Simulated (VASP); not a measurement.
Wanted: the native input for a VASP 6.6.1 run.

| Property | Result |
| --- | --- |
| Task | single point |
| Functional | PBE |
| Potentials or basis | VASP PAW PBE potentials, release 64 (Cd, S) |
| Cutoff | 500 eV |
| k mesh | 8 × 8 × 8 |
| Occupations | gaussian, width 0.01 eV |
| Spin | no spin polarisation |
| Dipole correction | no |
| Further INCAR settings | ALGO = Normal; EDIFF = 1e-06; NBANDS = 16 |

The structure of CdS lies in POSCAR:

```
CdS
1.0
    0.0000000000      2.9392148400      2.9392148400
    2.9392148400      0.0000000000      2.9392148400
    2.9392148400      2.9392148400      0.0000000000
Cd S
1 1
Direct
    0.0000000000      0.0000000000      0.0000000000
    0.2500000000      0.2500000000      0.2500000000
```

The input as run:

INCAR

```
  PREC = Accurate
  ENCUT = 500
  EDIFF = 1E-6
  ISMEAR = 0
  SIGMA = 0.01
  LREAL = F
  LASPH = T
  NELM = 120
  ALGO = Normal
  ISIF = 2
  LWAVE = F
  LCHARG = T
  GGA = PE
  LELF = T
  LVHAR = T
  NBANDS = 16
  GGA_COMPAT = F
```

KPOINTS

```
Automatic mesh
0
Gamma
  8 8 8
```

Potentials or basis: VASP PAW PBE potentials, release 64 (Cd, S).

Launch:

```console
$ cat potpaw_PBE.64/Cd/POTCAR potpaw_PBE.64/S/POTCAR > POTCAR
$ mpirun -np 1 vasp_std > vasp.out
```

Results of the run:

```json
{"Pressure": "1.7 GPa", "Band gap on the k mesh": "1.10 eV, direct"}
```

It took 43 s on 1 thread of Intel Xeon 8259CL, with other jobs on the host, peak memory 0.18 GiB.
